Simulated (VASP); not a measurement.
Set up this calculation in VASP 6.6.1, as the native input.

* Task: single point
* Functional: PBE
* Dispersion: D3(BJ)
* Potentials or basis: VASP PAW PBE potentials, release 64 (W_sv, Se)
* Cutoff: 400 eV
* k mesh: 15 × 15 × 1
* Occupations: gaussian, width 0.1 eV
* Spin: no spin polarisation
* Dipole correction: yes
* Further INCAR settings: ALGO = Normal; EDIFF = 1e-06; NBANDS = 20; NELMDL = -8

The structure of WSe2 lies in POSCAR:

```
WSe2
1.0
    3.2437935446      0.0000000000      0.0000000000
   -1.6218967723      2.8092076143      0.0000000000
    0.0000000000      0.0000000000     32.0000000000
W Se
1 2
Direct
    0.0000000000      0.0000000000      0.5000000000
    0.3333333333      0.6666666667      0.5543494044
    0.6666666667      0.3333333333      0.4456505956
```

These files were run (other wordings do the same):

INCAR

```
PREC = Accurate
ENCUT = 400
EDIFF = 1E-6
ISMEAR = 0
SIGMA = 0.1
LREAL = F
LASPH = T
NELM = 120
ALGO = Normal
ISIF = 2
LWAVE = F
LCHARG = F
LDIPOL = T
IDIPOL = 3
DIPOL = 0.5 0.5 0.500
GGA = PE
IVDW = 12
NBANDS = 20
GGA_COMPAT = F
NELMDL = -8
```

KPOINTS

```
regular mesh
0
Gamma
  15 15 1
```

Potentials or basis: VASP PAW PBE potentials, release 64 (W_sv, Se).

Run with:

```console
$ cat potpaw_PBE.64/W_sv/POTCAR potpaw_PBE.64/Se/POTCAR > POTCAR
$ mpirun -np 1 vasp_std > vasp.out
```

It gave:

```
Largest force              : 0.039 eV/Å
Band gap on the k mesh     : zero (bands 13 and 14 overlap by 0.45 eV)
Dispersion energy per atom : -0.343 eV
```

Caveat: spin-orbit coupling is left out, which moves the levels of the heavy elements.

Run time: 2.3 min on 1 thread of Intel Xeon 8481C, on a shared host, peak memory 0.39 GiB.
